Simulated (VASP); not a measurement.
Here is a VASP 6.6.1 calculation.

POSCAR

```
RaTe
1.0
    4.9343563686      0.0000000000      0.0000000000
   -2.4671781843      4.2732779666      0.0000000000
    0.0000000000      0.0000000000      4.5185802711
Ra Te
1 1
Direct
    0.0000000000      0.0000000000      0.0000000000
    0.6666666667      0.3333333333      0.5000000000
```

Contents of INCAR.step1:

```
SYSTEM = RaTe
ALGO = Normal ; EDIFF = 1E-4
ENCUT = 520 ; GGA = PE
ISMEAR = 0 ; LASPH = .TRUE.
LCHARG = .FALSE. ; LREAL = .FALSE.
LWAVE = .TRUE. ; NBANDS = 15
NELM = 100 ; PREC = Accurate
SIGMA = 0.05
```

The input INCAR.step2:

```
SYSTEM = RaTe
ALGO = Normal ; EDIFF = 1E-6
ENCUT = 520 ; ISIF = 2
ISMEAR = 0 ; ISTART = 1
LASPH = .TRUE. ; LCHARG = .FALSE.
LMIXTAU = .TRUE. ; LREAL = .FALSE.
LWAVE = .FALSE. ; METAGGA = R2SCAN
NBANDS = 15 ; NELM = 100
PREC = Accurate ; SIGMA = 0.05
```

The input KPOINTS:

```
k-points
0
G
  6 6 6
  0 0 0
```

Potentials or basis: VASP PAW PBE potentials, release 64 (Ra_sv, Te).

Run with:

```sh
$ cat potpaw_PBE.64/Ra_sv/POTCAR potpaw_PBE.64/Te/POTCAR > POTCAR
$ cp INCAR.step1 INCAR
$ mpirun -np 1 vasp_std > vasp.out
$ cp INCAR.step2 INCAR
$ mpirun -np 1 vasp_std > vasp.out
```

Q: Estimate the band gap on the k mesh.

A: 1.99 eV.

Q: What does it give for the pressure?

A: 0.1 GPa.

Stress tensor (GPa, compression positive):
```
0.04 0.00 0.00
0.00 0.04 0.00
0.00 0.00 0.16
```

Caveat: the PAW data sets were made with another functional, which shifts forces and pressure a little; spin-orbit coupling is left out, which moves the levels of the heavy elements. A k mesh can miss the band edges.

Timing: the r2SCAN single point behind this (2 atoms in its input) took 2.1 min of wall time on one MPI rank of AMD EPYC 9R45 (Zen 5). The host was shared with other jobs.
